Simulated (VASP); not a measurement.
# Pd (Fm-3m) in VASP: further runs

The runs below take Pd through elastic constants, with LDA, PBE.

Everything below comes from runs of VASP 6.6.1. Logs are shortened: lines on timing, memory, paths and dates and some standing lists are left out, and cuts for length are marked.

## (1) The cell of the first run

It takes space group Fm-3m (No. 225, cubic). Conventional cell: a = 3.893 Å, b = 3.893 Å, c = 3.893 Å, α = 90.00°, β = 90.00°, γ = 90.00°. Pd (site symmetry m-3m) has 12 Pd at 2.75 Å within 3.6 Å.

## (2) Elastic constants, LDA

Input file INCAR:

```
PREC = Accurate
ENCUT = 600
EDIFF = 1E-8
ISMEAR = -1
SIGMA = 0.05
LREAL = F
LASPH = T
NELM = 80
ALGO = Fast
ISIF = 3
LWAVE = F
LCHARG = T
NBANDS = 11
IBRION = 6
NFREE = 2
POTIM = 0.015
NSW = 1
```

Input file KPOINTS:

```
Automatic mesh
0
Gamma
  9 9 9
```

Input file POSCAR:

```
Pd
1.0
    0.0000000000      1.9465000000      1.9465000000
    1.9465000000      0.0000000000      1.9465000000
    1.9465000000      1.9465000000      0.0000000000
Pd
1
Direct
    0.0000000000      0.0000000000      0.0000000000
```

Potentials or basis: VASP PAW LDA potentials, release 64 (Pd).

Launch:

```
cat potpaw_LDA.64/Pd/POTCAR > POTCAR
mpirun -np 1 vasp_std > vasp.out
```

OUTCAR:

```text
PREC = Accurate
   ENCUT = 600
   EDIFF = 1E-8
   ISMEAR = -1
   LREAL = F
   LASPH = T
   NELM = 80
   ISIF = 3
   IBRION = 6
   NFREE = 2
   POTIM = 0.015
   NSW = 1

 ion  position               nearest neighbor table
   1  0.000  0.000  0.000-

  LATTYP: Found a face centered cubic cell.
 ALAT       =     3.8930000000

  Lattice vectors:

 A1 = (   0.0000000000,   1.9465000000,   1.9465000000)
 A2 = (   1.9465000000,   0.0000000000,   1.9465000000)
 A3 = (   1.9465000000,   1.9465000000,   0.0000000000)

Analysis of symmetry for initial positions (statically):
[... 33 lines left out ...]
                                     Primitive cell

  volume of cell :      14.7500

  direct lattice vectors                    reciprocal lattice vectors
     0.000000000  1.946500000  1.946500000    -0.256871307  0.256871307  0.256871307
     1.946500000  0.000000000  1.946500000     0.256871307 -0.256871307  0.256871307
     1.946500000  1.946500000  0.000000000     0.256871307  0.256871307 -0.256871307

  length of vectors
     2.752766699  2.752766699  2.752766699     0.444914156  0.444914156  0.444914156

  position of ions in fractional coordinates (direct lattice)
     0.000000000  0.000000000  0.000000000

  ion indices of the primitive-cell ions
   primitive index   ion index
                 1           1

----------------------------------------------------------------------------------------

 KPOINTS: Automatic mesh

Automatic generation of k-mesh.
 Grid dimensions read from file:
 generate k-points for:    9    9    9

 Generating k-lattice:

  Cartesian coordinates                     Fractional coordinates (reciprocal lattice)
    -0.028541256  0.028541256  0.028541256     0.111111111  0.000000000  0.000000000
     0.028541256 -0.028541256  0.028541256     0.000000000  0.111111111  0.000000000
     0.028541256  0.028541256 -0.028541256     0.000000000  0.000000000  0.111111111

  Length of vectors
     0.049434906  0.049434906  0.049434906

  Shift w.r.t. Gamma in fractional coordinates (k-lattice)
     0.000000000  0.000000000  0.000000000

 Subroutine IBZKPT returns following result:
 ===========================================

 Found     35 irreducible k-points:

 Following reciprocal coordinates:
            Coordinates               Weight
  0.000000  0.000000  0.000000      1.000000
  0.111111  0.000000  0.000000      8.000000
  0.222222  0.000000  0.000000      8.000000
  0.333333  0.000000  0.000000      8.000000
  0.444444  0.000000  0.000000      8.000000
  0.111111  0.111111  0.000000      6.000000
[... 16 lines left out ...]
 -0.333333  0.333333  0.000000     12.000000
  0.444444  0.444444  0.000000      6.000000
 [... further k-points ...]
   k-points           NKPTS =     35   k-points in BZ     NKDIM =     35   number of bands    NBANDS=     11
   number of dos      NEDOS =    301   number of ions     NIONS =      1
   total plane-waves  NPLWV =  13824
   dimension x,y,z NGX =    24 NGY =   24 NGZ =   24
   dimension x,y,z NGXF=    48 NGYF=   48 NGZF=   48
   ions per type =               1
   NGX,Y,Z   is equivalent  to a cutoff of  14.49, 14.49, 14.49 a.u.
   NGXF,Y,Z  is equivalent  to a cutoff of  28.99, 28.99, 28.99 a.u.
 SYSTEM =  unknown system
   PREC   = accura    normal or accurate (medium, high low for compatibility)
   ISTART =      0    job   : 0-new  1-cont  2-samecut
   ICHARG =      2    charge: 1-file 2-atom 10-const
   ISPIN  =      1    spin polarized calculation?
   LNONCOLLINEAR =      F non collinear calculations
   LSORBIT =      F    spin-orbit coupling
   LASPH  =      T    aspherical Exc in radial PAW
   ENCUT  =  600.0 eV  44.10 Ry    6.64 a.u.   5.50  5.50  5.50*2*pi/ulx,y,z
[... 45 lines left out ...]
 number of electron       9.9999999 magnetization

 Free energy of the ion-electron system (eV)
  ---------------------------------------------------
  ext. energy  EPLUGINS =         0.00000000
  ---------------------------------------------------
  free energy    TOTEN  =        -6.49525730 eV

  energy without entropy =       -6.47699954  energy(sigma->0) =       -6.48612842

------------------------ aborting loop because EDIFF is reached ----------------------------------------

  FORCE on cell =-STRESS in cart. coord.  units (eV):
  Direction    XX          YY          ZZ          XY          YZ          ZX
  --------------------------------------------------------------------------------------
  -------------------------------------------------------------------------------------
  Total       -0.7882701     -0.7882701     -0.7882701      0.0000000     -0.0000000      0.0000000
  in kB      -85.6233916    -85.6233916    -85.6233916      0.0000000     -0.0000000      0.0000000
  external PRESSURE =     -85.6233916 kB  Pullay stress =       0.0000000 kB
[... 86 lines left out ...]
  FREE ENERGIE OF THE ION-ELECTRON SYSTEM (eV)
  ---------------------------------------------------
  free  energy   TOTEN  =        -6.5045592704 eV

  energy  without entropy=       -6.4866187186  energy(sigma->0) =       -6.49558899

[... ionic steps 4 to 12 ...]

--------------------------------------- Ionic step       13  -------------------------------------------

 number of electron       9.9999999 magnetization

------------------------ aborting loop because EDIFF is reached ----------------------------------------
[... 65 lines left out ...]
--------------------------------------- Ionic step       15  -------------------------------------------

 number of electron      10.0000000 magnetization

 Free energy of the ion-electron system (eV)
  ---------------------------------------------------
  ext. energy  EPLUGINS =         0.00000000
  ---------------------------------------------------
  free energy    TOTEN  =        -6.49525788 eV

  energy without entropy =       -6.47700017  energy(sigma->0) =       -6.48612902

 E-fermi :   9.5532     XC(G=0): -13.5200

 val. band max:        9.5381863589   @ k =   0.4444   0.1111   0.0000
 cond. band min:       9.5778138455   @ k =  -0.4444   0.3333   0.0000
 fundamental gap:      0.0396274866
 Fermi energy:         9.5531821073

 k-point     1 :       0.0000    0.0000    0.0000
  band No.  band energies     occupation
      1       2.3552      2.00000
      2       6.6997      2.00000
      3       6.6997      2.00000
      4       6.6997      2.00000
      5       8.3481      2.00000
      6       8.3481      2.00000
      7      26.7260      0.00000
      8      31.4452      0.00000
      9      31.4452      0.00000
     10      31.4452      0.00000
     11      35.3066      0.00000
[... 309 lines left out ...]
 k-point    24 :       0.4444    0.4444    0.0000
  band No.  band energies     occupation
      1       4.2264      2.00000
      2       4.4827      2.00000
      3       9.4973      1.50674
      4       9.7173      0.07231
      5       9.7173      0.07231
      6      12.1473      0.00000
      7      21.1688      0.00000
      8      22.9627      0.00000
      9      22.9627      0.00000
     10      31.0419      0.00000
     11      31.1732      0.00000

 [... further k-points ...]
[... 5 lines left out ...]
  --------------------------------------------------------------------------------------
  -------------------------------------------------------------------------------------
  Total       -0.7885326     -0.7885326     -0.7885326      0.0000000     -0.0000000     -0.0000000
  in kB      -85.6519020    -85.6519020    -85.6519020      0.0000000     -0.0000000     -0.0000000
  external PRESSURE =     -85.6519020 kB  Pullay stress =       0.0000000 kB
[... 16 lines left out ...]
  FREE ENERGIE OF THE ION-ELECTRON SYSTEM (eV)
  ---------------------------------------------------
  free  energy   TOTEN  =        -6.4952578769 eV

  energy  without entropy=       -6.4770001682  energy(sigma->0) =       -6.48612902

 INTERNAL STRAIN TENSORS FROM STRAINED CELLS
 ============================================

 INTERNAL STRAIN TENSOR FOR ION    1 for displacements in x,y,z  (eV/Angst):
          X           Y           Z          XY          YZ          ZX
  --------------------------------------------------------------------------------
  x    -0.00000    -0.00000    -0.00000     0.00000     0.00000    -0.00000
  y    -0.00000    -0.00000    -0.00000     0.00000     0.00000     0.00000
  z     0.00000     0.00000    -0.00000     0.00000    -0.00000     0.00000

 INTERNAL STRAIN TENSORS FROM DISPLACED ATOMS
 ============================================

 INTERNAL STRAIN TENSOR FOR ION    1 for displacements in x,y,z  (eV/Angst):
          X           Y           Z          XY          YZ          ZX
  --------------------------------------------------------------------------------
  x     0.00000     0.00000     0.00000     0.00000     0.00000     0.00000
  y     0.00000     0.00000     0.00000     0.00000     0.00000     0.00000
  z     0.00000     0.00000     0.00000     0.00000     0.00000     0.00000

 Eigenvectors and eigenvalues of the dynamical matrix
 ----------------------------------------------------

   1 f  =    0.000000 THz     0.000000 2PiTHz    0.000000 cm-1     0.000000 meV
             X         Y         Z           dx          dy          dz
      0.000000  0.000000  0.000000     0.000000    1.000000    0.000000

   2 f  =    0.000000 THz     0.000000 2PiTHz    0.000000 cm-1     0.000000 meV
             X         Y         Z           dx          dy          dz
      0.000000  0.000000  0.000000     1.000000    0.000000    0.000000

   3 f  =    0.000000 THz     0.000000 2PiTHz    0.000000 cm-1     0.000000 meV
             X         Y         Z           dx          dy          dz
      0.000000  0.000000  0.000000     0.000000    0.000000    1.000000

--------------------------------------------------------------------------------------------------------

 ELASTIC MODULI CONTR FROM IONIC RELAXATION (kBar)
 Direction    XX          YY          ZZ          XY          YZ          ZX
 --------------------------------------------------------------------------------
 XX           0.0000      0.0000      0.0000      0.0000      0.0000      0.0000
 YY           0.0000      0.0000      0.0000      0.0000      0.0000      0.0000
 ZZ           0.0000      0.0000      0.0000      0.0000      0.0000      0.0000
 XY           0.0000      0.0000      0.0000      0.0000      0.0000      0.0000
 YZ           0.0000      0.0000      0.0000      0.0000      0.0000      0.0000
 ZX           0.0000      0.0000      0.0000      0.0000      0.0000      0.0000
 --------------------------------------------------------------------------------

 TOTAL ELASTIC MODULI (kBar)
 Direction    XX          YY          ZZ          XY          YZ          ZX
 --------------------------------------------------------------------------------
 XX        2449.5124   1629.1223   1629.1223      0.0000      0.0000     -0.0000
 YY        1629.1223   2449.5124   1629.1223     -0.0000      0.0000      0.0000
 ZZ        1629.1223   1629.1223   2449.5124     -0.0000      0.0000      0.0000
 XY           0.0000     -0.0000     -0.0000    662.6740     -0.0000     -0.0000
 YZ           0.0000      0.0000      0.0000     -0.0000    662.6740     -0.0000
 ZX          -0.0000      0.0000      0.0000     -0.0000     -0.0000    662.6740
 --------------------------------------------------------------------------------
```

Run time: 4.6 min. Hardware: 1 thread of Intel Xeon Platinum 8259CL at 2.50GHz (Skylake/Cascade Lake), shared host; peak memory 0.2 GiB.

What came out:

```yaml
Elastic_constants_C11_C12_C44: 236, 154, 66 GPa
Voigt_bulk_modulus: 182 GPa
```

Elastic tensor in Voigt notation (GPa, in the Cartesian axes of the cell as first typed):
```
236 154 154   0   0   0
154 236 154   0   0   0
154 154 236   0   0   0
  0   0   0  66   0   0
  0   0   0   0  66   0
  0   0   0   0   0  66
```

Clamped-ion elastic tensor (GPa):
```
236 154 154   0   0   0
154 236 154   0   0   0
154 154 236   0   0   0
  0   0   0  66   0   0
  0   0   0   0  66   0
  0   0   0   0   0  66
```

Note on the elastic constants: the cell is under a tension of 8.6 GPa (a pressure of −8.6 GPa), the mean of the first three numbers on OUTCAR's first "in kB" line. With IBRION = 6, VASP's tables follow a convention in which the nine constants of the upper-left block (C11, C12, …, C33) lack the cell's pressure, while stability, moduli and sound speeds follow from the slopes of stress against strain, which include it. So 8.6 GPa was taken from those nine, and the others, such as C44, are unchanged. That makes C11 236 GPa in place of 245, and the Voigt bulk modulus 182 GPa in place of 190. The table in the OUTCAR excerpt is as VASP printed it.

Caveat: the cell is under stress, which shifts elastic constants.

## (3) Elastic constants, PBE

Input file INCAR:

```
SYSTEM = Pd
  ALGO = Fast
  EDIFF = 1E-8
  ENCUT = 600
  GGA = PE
  IBRION = 6
  ISIF = 3
  ISMEAR = -1
  LASPH = .TRUE.
  LCHARG = .FALSE.
  LREAL = .FALSE.
  LWAVE = .FALSE.
  NBANDS = 11
  NELM = 100
  NFREE = 2
  NSW = 1
  POTIM = 0.015
  PREC = Accurate
  SIGMA = 0.05
```

Input file KPOINTS:

```
k-points
0
G
  9 9 9
  0 0 0
```

POSCAR is that of step 2.

Potentials or basis: VASP PAW PBE potentials, release 64 (Pd).

Launch:

```
cat potpaw_PBE.64/Pd/POTCAR > POTCAR
mpirun -np 1 vasp_std > vasp.out
```

Wall time 4.9 min (1 thread of Intel Xeon Platinum 8259CL at 2.50GHz (Skylake/Cascade Lake), shared host); peak memory 0.2 GiB.

Results (log left out):

```
Elastic constants C11, C12, C44 : 261, 178, 76 GPa
Voigt bulk modulus              : 205 GPa
```

Elastic tensor in Voigt notation (GPa, in the Cartesian axes of the cell as first typed):
```
261 178 178   0   0   0
178 261 178   0   0   0
178 178 261   0   0   0
  0   0   0  76   0   0
  0   0   0   0  76   0
  0   0   0   0   0  76
```

Clamped-ion elastic tensor (GPa):
```
261 178 178   0   0   0
178 261 178   0   0   0
178 178 261   0   0   0
  0   0   0  76   0   0
  0   0   0   0  76   0
  0   0   0   0   0  76
```

Note on the elastic constants: here the cell is under a pressure of 6.4 GPa, so 6.4 GPa was added to the nine constants of the upper-left block (C11, C12, …, C33). That makes C11 261 GPa in place of 255, and the Voigt bulk modulus 205 GPa in place of 199.

Caveat: the cell is under stress, which shifts elastic constants.
